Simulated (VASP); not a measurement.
A run of VASP 6.6.1 is set up as follows.

File INCAR:

```
PREC = Accurate ; ENCUT = 1340
EDIFF = 1E-6 ; ISMEAR = -1
SIGMA = 0.05 ; LREAL = False
LASPH = True ; NELM = 200
ALGO = Normal ; ISIF = 2
LWAVE = False ; LCHARG = True
LMAXMIX = 4 ; LDAU = True
LDAUTYPE = 2 ; LDAUL = -1 2 -1
LDAUU = 0 5 0 ; LDAUJ = 0 0 0
LDAUPRINT = 1 ; GGA = PE
LELF = True ; LVHAR = True
NBANDS = 28 ; GGA_COMPAT = False
```

KPOINTS

```
Automatic mesh
0
Gamma
  7 7 7
```

File POSCAR:

```
BaTiO3
1.0
    4.0193154633      0.0000000000      0.0000000000
    0.0000000000      4.0193154633      0.0000000000
    0.0000000000      0.0000000000      4.1023041812
Ba Ti O
1 1 3
Direct
    0.0000000000      0.0000000000     -0.0022589051
    0.5000000000      0.5000000000      0.4851496720
    0.0000000000      0.5000000000      0.5161027566
    0.5000000000      0.0000000000      0.5161027566
    0.5000000000      0.5000000000      0.0279037200
```

Potentials or basis: VASP PAW PBE potentials, release 64 (Ba_sv, Ti_sv, O_h).

The run is started by

```sh
$ cat potpaw_PBE.64/Ba_sv/POTCAR potpaw_PBE.64/Ti_sv/POTCAR potpaw_PBE.64/O_h/POTCAR > POTCAR
$ mpirun -np 1 vasp_std > vasp.out
```

What does it give for the pressure?

3.7 GPa.

What does it give for the largest force?

0.585 eV/Å.

Stress tensor (GPa, compression positive):
```
3.55 0.00 0.00
0.00 3.55 0.00
0.00 0.00 3.99
```

Caveat: the cell stands under pressure.

The PBE+U single point behind this (5 atoms in its input) took 3.3 min (wall time) on one MPI rank of AMD EPYC 9R45 (Zen 5). The host was shared with other jobs, which can slow a run.
